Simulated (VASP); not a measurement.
Write the native input for VASP 6.6.1 that does the following.

- Task: single point
- Functional: LDA
- Potentials or basis: VASP PAW LDA potentials, release 64 (Al, N)
- Cutoff: 600 eV
- k mesh: 1 × 1 × 1, shifted
- Occupations: gaussian, width 0.01 eV
- Spin: no spin polarisation
- Dipole correction: no
- Further INCAR settings: LREAL = Auto; ALGO = Normal; EDIFF = 1e-06; NBANDS = 86

The structure of AlN lies in POSCAR:

```
AlN
1.0
    6.2604124029      0.0000000578      0.0000000000
   -3.1302062515      5.4216761502      0.0000000000
    0.0000000000      0.0000000000     10.0361163407
Al N
16 16
Direct
    0.3333333334      0.1666666666      0.2496174268
    0.1666666666      0.3333333334      0.4996174268
    0.3333333334      0.1666666666      0.7496174268
    0.1666666666      0.3333333334      0.9996174268
    0.3333333334      0.6666666666      0.2496174268
    0.1666666666      0.8333333333      0.4996174268
    0.3333333334      0.6666666666      0.7496174268
    0.1666666666      0.8333333333      0.9996174268
    0.8333333333      0.1666666666      0.2496174268
    0.6666666666      0.3333333334      0.4996174268
    0.8333333333      0.1666666666      0.7496174268
    0.6666666666      0.3333333334      0.9996174268
    0.8333333333      0.6666666666      0.2496174268
    0.6666666666      0.8333333333      0.4996174268
    0.8333333333      0.6666666666      0.7496174268
    0.6666666666      0.8333333333      0.9996174268
    0.3333333334      0.1666666666      0.4403825732
    0.1666666666      0.3333333334      0.1903825732
    0.3333333334      0.1666666666      0.9403825732
    0.1666666666      0.3333333334      0.6903825732
    0.3333333334      0.6666666666      0.4403825732
    0.1666666666      0.8333333333      0.1903825732
    0.3333333334      0.6666666666      0.9403825732
    0.1666666666      0.8333333333      0.6903825732
    0.8333333333      0.1666666666      0.4403825732
    0.6666666666      0.3333333334      0.1903825732
    0.8333333333      0.1666666666      0.9403825732
    0.6666666666      0.3333333334      0.6903825732
    0.8333333333      0.6666666666      0.4403825732
    0.6666666666      0.8333333333      0.1903825732
    0.8333333333      0.6666666666      0.9403825732
    0.6666666666      0.8333333333      0.6903825732
```

The input as run:

INCAR

```
PREC     = Accurate       # precision mode
ENCUT    = 600            # plane-wave cutoff, eV
EDIFF    = 1E-6           # SCF threshold, eV
ISMEAR   = 0              # smearing method
SIGMA    = 0.01           # smearing width, eV
LREAL    = Auto         
LASPH    = True           # aspherical terms in the spheres
NELM     = 120            # most SCF steps
ALGO     = Normal         # electronic algorithm
ISIF     = 2              # what is computed and relaxed
LWAVE    = False          # write WAVECAR
LCHARG   = False          # write CHGCAR
NBANDS   = 86             # bands
GGA_COMPAT= False
```

KPOINTS

```
Automatic mesh
0
Gamma
  1 1 1
  0.25 0.25 0.25
```

Potentials or basis: VASP PAW LDA potentials, release 64 (Al, N).

Run with:

```console
$ cat potpaw_LDA.64/Al/POTCAR potpaw_LDA.64/N/POTCAR > POTCAR
$ mpirun -np 1 vasp_std > vasp.out
```

It gave:

* Pressure: -8.1 GPa
* Largest force: 0.113 eV/Å
* Band gap on the k mesh: 5.61 eV

Caveat: the k points lie up to 1.16 Å⁻¹ apart; a shifted mesh leaves out Γ, where band edges can lie.

It used 82 s of CPU time on 1 thread of Intel Xeon 8481C, on a shared host.
